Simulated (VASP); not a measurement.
# Ti3Cr (Pm-3m) in VASP: single point with PBE

Aim: the single point of Ti3Cr with PBE.

Program: VASP 6.6.1. These are calculated values, not measurements. Logs are shortened: lines on timing, memory, paths and dates and some standing lists are left out, and cuts for length are marked.

### 1 The cell of the first run

It takes space group Pm-3m (No. 221, cubic). Conventional cell: a = 4.021 Å, b = 4.021 Å, c = 4.021 Å, α = 90.00°, β = 90.00°, γ = 90.00°. Within 3.7 Å of Ti (site symmetry 4/mmm) lie 8 Ti at 2.84 Å and 4 Cr at 2.84 Å. Within 3.7 Å of Cr (site symmetry m-3m) lie 12 Ti at 2.84 Å.

### 2 Single point, PBE, collinear spin, ferrimagnetic start

INCAR

```
SYSTEM = Ti3Cr
  PREC = Accurate
  ENCUT = 500
  EDIFF = 1E-6
  ISMEAR = 0
  SIGMA = 0.1
  LREAL = .False.
  LASPH = .True.
  NELM = 200
  ALGO = Normal
  ISIF = 2
  LWAVE = .False.
  LCHARG = .False.
  ISPIN = 2
  MAGMOM = -0.23 -0.23 -0.23 2.3
  LORBIT = 11
  LMAXMIX = 4
  GGA = PE
  NBANDS = 36
  GGA_COMPAT = .False.
```

KPOINTS

```
Automatic mesh
0
Gamma
  12 12 12
  0 0 0
```

POSCAR

```
Ti3Cr
1.0
    4.0205684289      0.0000000000      0.0000000000
    0.0000000000      4.0205684289      0.0000000000
    0.0000000000      0.0000000000      4.0205684289
Ti Cr
3 1
Direct
    0.0000000000      0.5000000000      0.5000000000
    0.5000000000      0.0000000000      0.5000000000
    0.5000000000      0.5000000000      0.0000000000
    0.0000000000      0.0000000000      0.0000000000
```

Potentials or basis: VASP PAW PBE potentials, release 64 (Ti_sv, Cr_pv).

On the command line:

```console
$ cat potpaw_PBE.64/Ti_sv/POTCAR potpaw_PBE.64/Cr_pv/POTCAR > POTCAR
$ mpirun -np 1 vasp_std > vasp.out
```

OUTCAR:

```text
SYSTEM = Ti3Cr
   PREC = Accurate
   ENCUT = 500
   EDIFF = 1E-6
   ISMEAR = 0
   LREAL = .False.
   LASPH = .True.
   NELM = 200
   ISIF = 2
   ISPIN = 2
   LORBIT = 11
   GGA = PE

 ion  position               nearest neighbor table
   1  0.000  0.500  0.500-   2 2.84   3 2.84   4 2.84   3 2.84   4 2.84   2 2.84   4 2.84   4 2.84
                             2 2.84   3 2.84   3 2.84   2 2.84
   2  0.500  0.000  0.500-   1 2.84   3 2.84   4 2.84   3 2.84   4 2.84   1 2.84   3 2.84   3 2.84
                             1 2.84   4 2.84   4 2.84   1 2.84
   3  0.500  0.500  0.000-   1 2.84   2 2.84   4 2.84   1 2.84   2 2.84   2 2.84   4 2.84   2 2.84
                             1 2.84   4 2.84   1 2.84   4 2.84
   4  0.000  0.000  0.000-   1 2.84   2 2.84   3 2.84   1 2.84   2 2.84   1 2.84   3 2.84   1 2.84
                             2 2.84   3 2.84   2 2.84   3 2.84

  LATTYP: Found a simple cubic cell.
 ALAT       =     4.0205684289

  Lattice vectors:

 A1 = (   4.0205684289,   0.0000000000,   0.0000000000)
 A2 = (   0.0000000000,   4.0205684289,   0.0000000000)
 A3 = (   0.0000000000,   0.0000000000,   4.0205684289)

Analysis of symmetry for initial positions (statically):
=====================================================================
 Subroutine PRICEL returns:
 Original cell was already a primitive cell.

 Routine SETGRP: Setting up the symmetry group for a
 simple cubic supercell.

 Subroutine GETGRP returns: Found 48 space group operations
 (whereof 48 operations were pure point group operations)
 out of a pool of 48 trial point group operations.

The static configuration has the point symmetry O_h .

Analysis of symmetry for dynamics (positions and initial velocities):
=====================================================================
 Subroutine PRICEL returns:
 Original cell was already a primitive cell.

 Routine SETGRP: Setting up the symmetry group for a
 simple cubic supercell.

 Subroutine GETGRP returns: Found 48 space group operations
 (whereof 48 operations were pure point group operations)
 out of a pool of 48 trial point group operations.

The dynamic configuration has the point symmetry O_h .

Analysis of structural, dynamic, and magnetic symmetry:
=====================================================================
 Subroutine PRICEL returns:
 Original cell was already a primitive cell.

 Routine SETGRP: Setting up the symmetry group for a
 simple cubic supercell.

 Subroutine GETGRP returns: Found 48 space group operations
 (whereof 48 operations were pure point group operations)
 out of a pool of 48 trial point group operations.

The overall configuration has the point symmetry O_h .

[... 134 lines left out ...]
 Gauss-broadening in eV      SIGMA  =   0.10
  energy-cutoff  :      500.00
  volume of cell :       64.99
 maximum number of plane-waves:      1675
 NGX is ok and might be reduce to    30

 number of electron      47.9999991 magnetization      -0.0004779

 number of electron      47.9999991 magnetization       0.0004083

 Free energy of the ion-electron system (eV)
  ---------------------------------------------------
  ext. energy  EPLUGINS =         0.00000000
  ---------------------------------------------------
  free energy    TOTEN  =       -32.15051624 eV

  energy without entropy =      -32.10683075  energy(sigma->0) =      -32.12867350

 E-fermi :   8.4252     XC(G=0): -11.8133

 val. band max:        8.4247385835   @ k =   0.5000   0.3333   0.0000
 cond. band min:       8.4276699362   @ k =   0.3333   0.1667   0.0833
 fundamental gap:      0.0029313527
 Fermi energy:         8.4251571289

 spin component 1

 k-point     1 :       0.0000    0.0000    0.0000
  band No.  band energies     occupation
      1     -48.2737      1.00000
      2     -48.1167      1.00000
      3     -48.1167      1.00000
      4     -34.2974      1.00000
      5     -34.2974      1.00000
      6     -34.2974      1.00000
[... 925 lines left out ...]
     35      11.3741      0.00000
     36      11.6940      0.00000

 [... further k-points ...]

 spin component 2

 k-point     1 :       0.0000    0.0000    0.0000
  band No.  band energies     occupation
      1     -48.2736      1.00000
      2     -48.1166      1.00000
      3     -48.1166      1.00000
      4     -34.2976      1.00000
      5     -34.2976      1.00000
      6     -34.2976      1.00000
[... 925 lines left out ...]
     35      11.3743      0.00000
     36      11.6941      0.00000

 [... further k-points ...]

------------------------ aborting loop because EDIFF is reached ----------------------------------------

  FORCE on cell =-STRESS in cart. coord.  units (eV):
  Direction    XX          YY          ZZ          XY          YZ          ZX
  --------------------------------------------------------------------------------------
  -------------------------------------------------------------------------------------
  Total       -1.6347333     -1.6347333     -1.6347333     -0.0000000     -0.0000000     -0.0000000
  in kB      -40.2990781    -40.2990781    -40.2990781     -0.0000000     -0.0000000     -0.0000000
  external PRESSURE =     -40.2990781 kB  Pullay stress =       0.0000000 kB

 VOLUME and BASIS-vectors are now :
 -----------------------------------------------------------------------------
  energy-cutoff  :      500.00
  volume of cell :       64.99
      direct lattice vectors                 reciprocal lattice vectors
     4.020568429  0.000000000  0.000000000     0.248721050  0.000000000  0.000000000
     0.000000000  4.020568429  0.000000000     0.000000000  0.248721050  0.000000000
     0.000000000  0.000000000  4.020568429     0.000000000  0.000000000  0.248721050

 POSITION                                       TOTAL-FORCE (eV/Angst)
 -----------------------------------------------------------------------------------
      0.00000      2.01028      2.01028         0.000000      0.000000      0.000000
      2.01028      0.00000      2.01028         0.000000      0.000000      0.000000
      2.01028      2.01028      0.00000         0.000000      0.000000      0.000000
      0.00000      0.00000      0.00000         0.000000      0.000000      0.000000
 -----------------------------------------------------------------------------------
    total drift:                                0.000000      0.000000     -0.000000

  FREE ENERGIE OF THE ION-ELECTRON SYSTEM (eV)
  ---------------------------------------------------
  free  energy   TOTEN  =       -32.1505162440 eV

  energy  without entropy=      -32.1068307480  energy(sigma->0) =      -32.12867350

 total charge

# of ion       s       p       d       tot
------------------------------------------
    1        2.247   6.132   1.894  10.273
    2        2.247   6.132   1.894  10.273
    3        2.247   6.132   1.894  10.273
    4        0.393   6.243   4.084  10.720
--------------------------------------------------
tot          7.134  24.639   9.767  41.539

 magnetization (x)

# of ion       s       p       d       tot
------------------------------------------
    1        0.000   0.000   0.000   0.000
    2        0.000   0.000   0.000   0.000
    3        0.000   0.000   0.000   0.000
    4       -0.000   0.000  -0.000  -0.000
--------------------------------------------------
tot         -0.000   0.000   0.000   0.000
```

OSZICAR:

```text
N       E                     dE             d eps       ncg     rms          rms(c)
DAV:   1     0.625599694232E+03    0.62560E+03   -0.23179E+04 12104   0.159E+03
DAV:   2     0.329906631943E+02   -0.59261E+03   -0.57399E+03 12160   0.507E+02
DAV:   3    -0.304515686391E+02   -0.63442E+02   -0.60461E+02 19408   0.149E+02
[... 17 lines left out ...]
DAV:  21    -0.321505340686E+02    0.41650E-04   -0.31569E-04 15340   0.843E-02    0.398E-02
DAV:  22    -0.321505397296E+02   -0.56610E-05   -0.93917E-04 16204   0.112E-01    0.524E-02
DAV:  23    -0.321505162318E+02    0.23498E-04   -0.16815E-04 15272   0.546E-02    0.114E-02
DAV:  24    -0.321505162082E+02    0.23555E-07   -0.12842E-05 14180   0.134E-02    0.287E-03
DAV:  25    -0.321505162440E+02   -0.35815E-07   -0.13793E-06  7612   0.636E-03
   1 F= -.32150516E+02 E0= -.32128673E+02  d E =-.436855E-01  mag=     0.0007
```

Wall time 4.5 min (1 thread of Intel Xeon 6975P-C (Granite Rapids), shared host); peak memory 0.37 GiB.

What came out:

```
Free energy                                           : -32.1505 eV
Pressure                                              : -4.0 GPa
Band gap on the k mesh                                : zero (filled and empty bands overlap)
Net moment                                            : 0.00 μB per cell
Valence electrons inside the program's atomic spheres : Ti 10.27; Cr 10.72
```

Levels at points of the mesh, in eV from the Fermi level:
Spin up:
| k point | band 20 | band 21 | band 22 | band 23 | band 24 | band 25 | band 26 | band 27 |
| --- | --- | --- | --- | --- | --- | --- | --- | --- |
| (0.00, 0.00, 0.00) | -2.00 | -2.00 | -2.00 | 0.47 | 0.47 | 0.47 | 1.83 | 1.83 |
| (0.50, 0.00, 0.00) | -1.08 | -0.81 | -0.81 | -0.68 | -0.52 | -0.52 | 0.28 | 1.23 |
| (0.50, 0.50, 0.00) | -0.80 | -0.80 | -0.64 | -0.54 | -0.43 | -0.37 | -0.07 | -0.07 |
| (0.50, 0.50, 0.50) | -0.07 | -0.07 | 0.31 | 0.31 | 0.31 | 0.59 | 0.59 | 0.59 |
Spin down:
| k point | band 21 | band 22 | band 23 | band 24 | band 25 | band 26 |
| --- | --- | --- | --- | --- | --- | --- |
| (0.00, 0.00, 0.00) | -2.00 | -2.00 | 0.47 | 0.47 | 0.47 | 1.83 |
| (0.50, 0.00, 0.00) | -0.81 | -0.81 | -0.68 | -0.52 | -0.52 | 0.28 |
| (0.50, 0.50, 0.00) | -0.80 | -0.64 | -0.54 | -0.43 | -0.37 | -0.07 |
| (0.50, 0.50, 0.50) | -0.07 | 0.31 | 0.31 | 0.31 | 0.59 | 0.59 |

Caveat: the cell stands under tension; the moments typed at the start vanished in this run.
